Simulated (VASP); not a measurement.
# Zn2BF (P6/mmm) in VASP: relaxation of cell and atoms with PBE

Aim: the relaxation of cell and atoms of Zn2BF with PBE.

All numbers are computed with VASP 6.6.1; they aren't measurements. Logs are shortened: lines on timing, memory, paths and dates and some standing lists are left out, and cuts for length are marked.

## 1. The cell of the first run

It takes space group P6/mmm (No. 191, hexagonal). The conventional cell has a = 3.897 Å, b = 3.897 Å, c = 3.644 Å, α = 90.00°, β = 90.00°, γ = 120.00°. Zn (site symmetry -6m2) has 3 Zn at 2.25 Å and 3 F at 2.25 Å and 6 B at 2.90 Å within 3.0 Å. B (site symmetry 6/mmm) has 2 F at 1.82 Å within 2.4 Å. Within 2.4 Å of F (site symmetry 6/mmm) lie 2 B at 1.82 Å and 6 Zn at 2.25 Å.

The cell was generated, and may not be a known phase.

## 2. Relaxation of cell and atoms, PBE

Input file INCAR:

```
SYSTEM = Zn2BF
PREC     = Accurate       ! precision mode
ENCUT    = 600            ! plane-wave cutoff, eV
EDIFF    = 1E-7           ! SCF threshold, eV
ISMEAR   = 0              ! smearing method
SIGMA    = 0.15           ! smearing width, eV
LREAL    = .FALSE.        ! projectors in reciprocal space
LASPH    = .TRUE.         ! aspherical terms in the spheres
NELM     = 120            ! most SCF steps
ALGO     = Normal         ! electronic algorithm
ISIF     = 3              ! what is computed and relaxed
LWAVE    = .FALSE.        ! write WAVECAR
LCHARG   = .FALSE.        ! write CHGCAR
GGA      = PE             ! functional
IBRION   = 2              ! ionic algorithm
NSW      = 36             ! ionic steps
EDIFFG   = -0.08          ! ionic threshold
GGA_COMPAT= .FALSE.      
NELMIN   = 4
```

Input file KPOINTS:

```
Automatic mesh
0
G
  4 4 4
  0 0 0
```

Input file POSCAR:

```
Zn2BF
1.0
    3.8971123200      0.0000000000      0.0000000000
   -1.9485561600      3.3749982700      0.0000000000
    0.0000000000      0.0000000000      3.6437042100
Zn B F
2 1 1
Direct
    0.3333333300      0.6666666700      0.0000000000
    0.6666666700      0.3333333300      0.0000000000
    0.0000000000      0.0000000000      0.5000000000
    0.0000000000      0.0000000000      0.0000000000
```

Potentials or basis: VASP PAW PBE potentials, release 64 (Zn, B, F).

The run is started by

```sh
$ cat potpaw_PBE.64/Zn/POTCAR potpaw_PBE.64/B/POTCAR potpaw_PBE.64/F/POTCAR > POTCAR
$ mpirun -np 1 vasp_std > vasp.out
```

OUTCAR:

```text
SYSTEM = Zn2BF
   PREC = Accurate
   ENCUT = 600
   EDIFF = 1E-7
   ISMEAR = 0
   LREAL = .FALSE.
   LASPH = .TRUE.
   NELM = 120
   ISIF = 3
   GGA = PE
   IBRION = 2
   NSW = 36
   EDIFFG = -0.08
   NELMIN = 4

 ion  position               nearest neighbor table
   1  0.333  0.667  0.000-   2 2.25   4 2.25   2 2.25   4 2.25   4 2.25   2 2.25
   2  0.667  0.333  0.000-   1 2.25   4 2.25   1 2.25   4 2.25   4 2.25   1 2.25
   3  0.000  0.000  0.500-   4 1.82   4 1.82
   4  0.000  0.000  0.000-   3 1.82   3 1.82   1 2.25   2 2.25   1 2.25   2 2.25   2 2.25   1 2.25

  LATTYP: Found a hexagonal cell.
 ALAT       =     3.8971123200
 C/A-ratio  =     0.9349754153

  Lattice vectors:

 A1 = (   3.8971123200,   0.0000000000,   0.0000000000)
 A2 = (  -1.9485561600,   3.3749982700,   0.0000000000)
 A3 = (   0.0000000000,   0.0000000000,   3.6437042100)

Analysis of symmetry for initial positions (statically):
=====================================================================
 Subroutine PRICEL returns:
 Original cell was already a primitive cell.

 Routine SETGRP: Setting up the symmetry group for a
 hexagonal supercell.

 Subroutine GETGRP returns: Found 24 space group operations
 (whereof 24 operations were pure point group operations)
 out of a pool of 24 trial point group operations.

The static configuration has the point symmetry D_6h.

Analysis of symmetry for dynamics (positions and initial velocities):
=====================================================================
 Subroutine PRICEL returns:
 Original cell was already a primitive cell.

 Routine SETGRP: Setting up the symmetry group for a
 hexagonal supercell.

 Subroutine GETGRP returns: Found 24 space group operations
 (whereof 24 operations were pure point group operations)
 out of a pool of 24 trial point group operations.

The dynamic configuration has the point symmetry D_6h.

 Subroutine INISYM returns: Found 24 space group operations
 (whereof 24 operations are pure point group operations),
 and found     1 'primitive' translations

----------------------------------------------------------------------------------------

                                     Primitive cell

  volume of cell :      47.9247

  direct lattice vectors                    reciprocal lattice vectors
     3.897112320  0.000000000  0.000000000     0.256600251  0.148148224  0.000000000
    -1.948556160  3.374998270  0.000000000     0.000000000  0.296296448  0.000000000
     0.000000000  0.000000000  3.643704210     0.000000000  0.000000000  0.274445987

  length of vectors
     3.897112320  3.897112320  3.643704210     0.296296448  0.296296448  0.274445987

  position of ions in fractional coordinates (direct lattice)
     0.333333330  0.666666670  0.000000000
     0.666666670  0.333333330  0.000000000
     0.000000000  0.000000000  0.500000000
     0.000000000  0.000000000  0.000000000

  ion indices of the primitive-cell ions
   primitive index   ion index
                 1           1
                 2           2
                 3           3
                 4           4

----------------------------------------------------------------------------------------

 KPOINTS: Automatic mesh

Automatic generation of k-mesh.
 Grid dimensions read from file:
 generate k-points for:    4    4    4

 Generating k-lattice:

  Cartesian coordinates                     Fractional coordinates (reciprocal lattice)
     0.064150063  0.037037056  0.000000000     0.250000000  0.000000000  0.000000000
     0.000000000  0.074074112  0.000000000     0.000000000  0.250000000  0.000000000
     0.000000000  0.000000000  0.068611497     0.000000000  0.000000000  0.250000000

  Length of vectors
     0.074074112  0.074074112  0.068611497

  Shift w.r.t. Gamma in fractional coordinates (k-lattice)
     0.000000000  0.000000000  0.000000000

 Subroutine IBZKPT returns following result:
 ===========================================

 Found     12 irreducible k-points:

 Following reciprocal coordinates:
            Coordinates               Weight
  0.000000  0.000000  0.000000      1.000000
  0.250000  0.000000  0.000000      6.000000
  0.500000  0.000000  0.000000      3.000000
  0.250000  0.250000  0.000000      6.000000
  0.000000  0.000000  0.250000      2.000000
  0.250000  0.000000  0.250000     12.000000
  0.500000  0.000000  0.250000      6.000000
  0.250000  0.250000  0.250000     12.000000
  0.000000  0.000000  0.500000      1.000000
  0.250000  0.000000  0.500000      6.000000
  0.500000  0.000000  0.500000      3.000000
  0.250000  0.250000  0.500000      6.000000
   k-points           NKPTS =     12   k-points in BZ     NKDIM =     12   number of bands    NBANDS=     21
   number of dos      NEDOS =    301   number of ions     NIONS =      4
   total plane-waves  NPLWV =  30720
   dimension x,y,z NGX =    32 NGY =   32 NGZ =   30
   dimension x,y,z NGXF=    64 NGYF=   64 NGZF=   60
   ions per type =               2   1   1
   NGX,Y,Z   is equivalent  to a cutoff of  13.65, 13.65, 13.69 a.u.
   NGXF,Y,Z  is equivalent  to a cutoff of  27.30, 27.30, 27.38 a.u.
 SYSTEM =  Zn2BF
   PREC   = accura    normal or accurate (medium, high low for compatibility)
   ISTART =      0    job   : 0-new  1-cont  2-samecut
   ICHARG =      2    charge: 1-file 2-atom 10-const
   ISPIN  =      1    spin polarized calculation?
   LNONCOLLINEAR =      F non collinear calculations
   LSORBIT =      F    spin-orbit coupling
   LASPH  =      T    aspherical Exc in radial PAW
   ENCUT  =  600.0 eV  44.10 Ry    6.64 a.u.   7.78  7.78  7.28*2*pi/ulx,y,z
   NELM   =    120;   NELMIN=  4; NELMDL= -5     # of ELM steps
   EDIFF  = 0.1E-06   stopping-criterion for ELM
   LREAL  =      F    real-space projection
   EDIFFG = -.8E-01   stopping-criterion for IOM
   NSW    =     36    number of steps for IOM
   IBRION =      2    ionic relax: 0-MD 1-quasi-New 2-CG
   NFREE  =      1    steps in history (QN), initial steepest desc. (CG)
   ISIF   =      3    stress and relaxation
   ISYM   =      2    0-nonsym 1-usesym 2-fastsym
   POTIM  = 0.5000    time-step for ionic-motion
   TEBEG  =    0.0;   TEEND  =   0.0 temperature during run
   PSTRESS=    0.0 pullay stress
   NELECT =      34.0000    total number of electrons
   NUPDOWN=      -1.0000    fix difference up-down
   EMIN   =  10.00;   EMAX   =-10.00  energy-range for DOS
   EFERMI =   0.00;   METHOD = LEGACY
   ISMEAR =     0;   SIGMA  =   0.15  broadening in eV -4-tet -1-fermi 0-gaus
   EFERMI_NEDOS =   21; number of points for ismear=-14 and -15
   IALGO  =     38    algorithm
   IMIX   =      4    mixing-type and parameters
     AMIX     =   0.40;   BMIX     =  1.00
     AMIX_MAG =   1.60;   BMIX_MAG =  1.00
  volume/ion in A,a.u.               =      11.98        80.85
  Fermi-wavevector in a.u.,A,eV,Ry     =   1.460096  2.759180 29.005974  2.131879
  Thomas-Fermi vector in A             =   2.576585
   LORBIT       =      0    0 simple, 1 ext, 2 COOP (PROOUT), +10 PAW based schemes
   GGA     = PE    functional components
   LHFCALC =     F    Hartree Fock is set to
   AEXX    =    0.0000 exact exchange contribution
   IVDW    =     0    specifies the selected vdW correction
   LEPSILON=     F    determine dielectric tensor
   LRPA    =     F    only Hartree local field effects (RPA)
 conjugate gradient relaxation of ions
 non-spin polarized calculation
 Gauss-broadening in eV      SIGMA  =   0.15
  energy-cutoff  :      600.00
  volume of cell :       47.92
 maximum number of plane-waves:      1634
 NGX is ok and might be reduce to    32
   NGX = 15   NGY = 15   NGZ = 15

--------------------------------------- Ionic step        1  -------------------------------------------

 number of electron      33.9999982 magnetization

 Free energy of the ion-electron system (eV)
  ---------------------------------------------------
  ext. energy  EPLUGINS =         0.00000000
  ---------------------------------------------------
  free energy    TOTEN  =        -5.33884899 eV

  energy without entropy =       -5.31422322  energy(sigma->0) =       -5.32653611

 E-fermi :   3.7576     XC(G=0): -11.2938

 val. band max:        3.7404655983   @ k =   0.2500   0.0000   0.0000
 cond. band min:       3.8439592554   @ k =   0.2500   0.2500   0.2500
 fundamental gap:      0.1034936570
 Fermi energy:         3.7576289287

 k-point     1 :       0.0000    0.0000    0.0000
  band No.  band energies     occupation
      1     -23.1531      2.00000
      2      -6.2719      2.00000
      3      -6.2719      2.00000
      4      -6.0838      2.00000
      5      -4.7210      2.00000
      6      -4.5658      2.00000
[... 384 lines left out ...]
  FREE ENERGIE OF THE ION-ELECTRON SYSTEM (eV)
  ---------------------------------------------------
  free  energy   TOTEN  =        -7.4738794761 eV

  energy  without entropy=       -7.4457186778  energy(sigma->0) =       -7.45979908

[... ionic steps 4 to 8 ...]

--------------------------------------- Ionic step        9  -------------------------------------------

 number of electron      34.0000057 magnetization

------------------------ aborting loop because EDIFF is reached ----------------------------------------

  FORCE on cell =-STRESS in cart. coord.  units (eV):
  Direction    XX          YY          ZZ          XY          YZ          ZX
  --------------------------------------------------------------------------------------
  -------------------------------------------------------------------------------------
  Total        0.2460756      0.2460756     -0.4472441     -0.0000000     -0.0000000      0.0000000
  in kB        5.7186880      5.7186880    -10.3937567     -0.0000000     -0.0000000      0.0000000
  external PRESSURE =       0.3478731 kB  Pullay stress =       0.0000000 kB
[... 61 lines left out ...]
  energy  without entropy=       -7.5794546837  energy(sigma->0) =       -7.58310068

--------------------------------------- Ionic step       11  -------------------------------------------

 number of electron      34.0000048 magnetization

 Free energy of the ion-electron system (eV)
  ---------------------------------------------------
  ext. energy  EPLUGINS =         0.00000000
  ---------------------------------------------------
  free energy    TOTEN  =        -7.59402972 eV

  energy without entropy =       -7.58534880  energy(sigma->0) =       -7.58968926

 E-fermi :   1.2095     XC(G=0):  -9.6179

 val. band max:        1.0238005058   @ k =   0.2500   0.2500   0.5000
 cond. band min:       1.2985775860   @ k =   0.2500   0.2500   0.5000
 fundamental gap:      0.2747770801
 Fermi energy:         1.2094570264

 k-point     1 :       0.0000    0.0000    0.0000
  band No.  band energies     occupation
      1     -24.3641      2.00000
      2      -8.0710      2.00000
      3      -6.2831      2.00000
      4      -6.2831      2.00000
      5      -5.5611      2.00000
      6      -5.4260      2.00000
[... 308 lines left out ...]
  FREE ENERGIE OF THE ION-ELECTRON SYSTEM (eV)
  ---------------------------------------------------
  free  energy   TOTEN  =        -7.5940297162 eV

  energy  without entropy=       -7.5853487974  energy(sigma->0) =       -7.58968926

 reached required accuracy - stopping structural energy minimisation
```

Wall time 3 min (1 thread of Intel Xeon 8481C, shared host); peak memory 0.18 GiB.

What came out:

```yaml
Free_energy: -7.5940 eV
Relaxed_volume: 17.09 Å³/atom
Relaxed_cell: a = 4.757 Å, b = 4.757 Å, c = 3.488 Å, α = 90.00°, β = 90.00°, γ = 120.00°
Space_group_after_relaxing_to_0.1_Å: P6/mmm (No. 191)
Energy_gained_by_relaxing: 563.8 meV/atom
Ionic_steps: 11
Pressure_after_relaxing: 0.4 GPa
Band_gap_on_the_k_mesh: zero (bands 17 and 18 overlap by 1.86 eV)
```

Step by step:
```csv
step,energy change (eV),largest force (eV/Å),pressure (GPa),volume (Å³)
1,0.0000,0.0000,37.96,47.92
2,-2.1280,0.0000,0.57,70.24
3,-2.1350,0.0000,-0.12,71.48
4,-2.1323,0.0000,-1.39,73.99
5,-2.1366,0.0000,-0.68,72.55
6,-2.1664,0.0000,-0.55,71.90
7,-2.2317,0.0000,-0.19,69.82
8,-2.0990,0.0000,3.31,65.01
9,-2.2498,0.0000,0.03,68.94
10,-2.2479,0.0000,1.05,67.55
11,-2.2552,0.0000,0.40,68.35
```

Final structure:
```
Zn B F
1.0
     4.75687    0.00000    0.00000
    -2.37843    4.11957    0.00000
     0.00000    0.00000    3.48816
Zn B F
2 1 1
Direct
  0.33333 0.66667 0.00000
  0.66667 0.33333 0.00000
  0.00000 0.00000 0.50000
  0.00000 0.00000 0.00000
```

Caveat: the k points lie up to 0.45 Å⁻¹ apart in the final cell, too coarse for converged energies and pressures of a metal; the volume moved by over 15 % at a fixed basis, so the end points are rough.

The gap in the log of VASP goes by the Fermi energy; the results here count the filled bands.